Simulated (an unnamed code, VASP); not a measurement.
**One calculation of SrAgI3, two programs**

Contents of INCAR:

```
PREC = Accurate
ENCUT = 600
EDIFF = 1E-7
ISMEAR = 0
SIGMA = 0.1
LREAL = F
LASPH = T
NELM = 80
ALGO = Normal
ISIF = 3
LWAVE = F
LCHARG = F
GGA = PE
IBRION = 2
NSW = 90
EDIFFG = -0.04
```

KPOINTS

```
Automatic mesh
0
Gamma
  4 4 4
```

File POSCAR:

```
SrAgI3
1.0
    5.4349799500      0.0000000000      0.0000000000
    0.0000000000      5.4349799500      0.0000000000
    0.0000000000      0.0000000000      5.4349799500
Sr Ag I
1 1 3
Direct
    0.0000000000      0.0000000000      0.0000000000
    0.5000000000      0.5000000000      0.5000000000
    0.5000000000      0.5000000000      0.0000000000
    0.0000000000      0.5000000000      0.5000000000
    0.5000000000      0.0000000000      0.5000000000
```

Input for the unnamed code:

```yaml
crystal:
  lattice:
    - [5.43497995, 0.0, 0.0]
    - [0.0, 5.43497995, 0.0]
    - [0.0, 0.0, 5.43497995]
  atoms:
    - { symbol: Sr, position: [0.0, 0.0, 0.0] }
    - { symbol: Ag, position: [0.5, 0.5, 0.5] }
    - { symbol: I, position: [0.5, 0.5, 0.0] }
    - { symbol: I, position: [0.0, 0.5, 0.5] }
    - { symbol: I, position: [0.5, 0.0, 0.5] }
basis:
  ecutwfc: 420
kpoints:
  mp_grid: { grid: [4, 4, 4] }
hamiltonian:
  xc: pbe
scf:
  occupations: { method: gaussian, width: 0.1 }
  lower_state_search: "off"
output:
  forces: true
  stress: true
  eigenvalues: true
relax:
  adjacent_minimum: "off"
  f_tol: 0.04
  max_steps: 70
  cell: { stress_tol: 0.4 }
```

Change from the starting cell: species swapped into the PrCrO3 type (Pm-3m, No. 221).

Alike in both runs: task relaxation of cell and atoms; functional PBE; k mesh 4 × 4 × 4; occupations gaussian, width 0.1 eV; no spin polarisation.

```csv
,VASP,unnamed code
version,VASP 6.6.1,unnamed code
potentials or method,"VASP PAW PBE potentials, release 64 (Sr_sv, Ag, I)","scalar-relativistic, plane waves, PAW"
plane-wave cutoff (eV),600,420
valence electrons in the cell,42,80
```

The unnamed code gave:

```
gap on the k mesh at the Fermi level, each at its own relaxed structure (eV)  : none
relaxed volume (Å³/atom)                                                      : 39.11
relaxed length of the cell vector where the two differ most in proportion (Å) : 5.804
```

Task: Estimate VASP's values.

Result: gap on the k mesh at the Fermi level, each at its own relaxed structure (eV): none; relaxed volume (Å³/atom): 39.11; relaxed length of the cell vector where the two differ most in proportion (Å): 5.805.

A gap of «none» marks a metal or a gap that the smearing closes. VASP's potentials hold 42 valence electrons a cell and the unnamed code's 80, so a difference there can come from the potentials and not from the codes.

Spin-orbit coupling is off throughout. Noted on VASP's run: the volume moved by over 15 %.

Run times:

- unnamed code: 44 s of wall time on 1 thread of an Intel Xeon Platinum 8259CL (Skylake/Cascade Lake), started by `dft run input.yaml --threads 1 --pin off --max-ram 2560MiB --backend cpu --events-out ev --progress --plain --runs-dir out`.

Each run was timed once on a host shared with other jobs, which can slow it. The unnamed code's time covers its whole relaxation, of 5 steps. The unnamed code was a development build. These times show the scale of the cost.
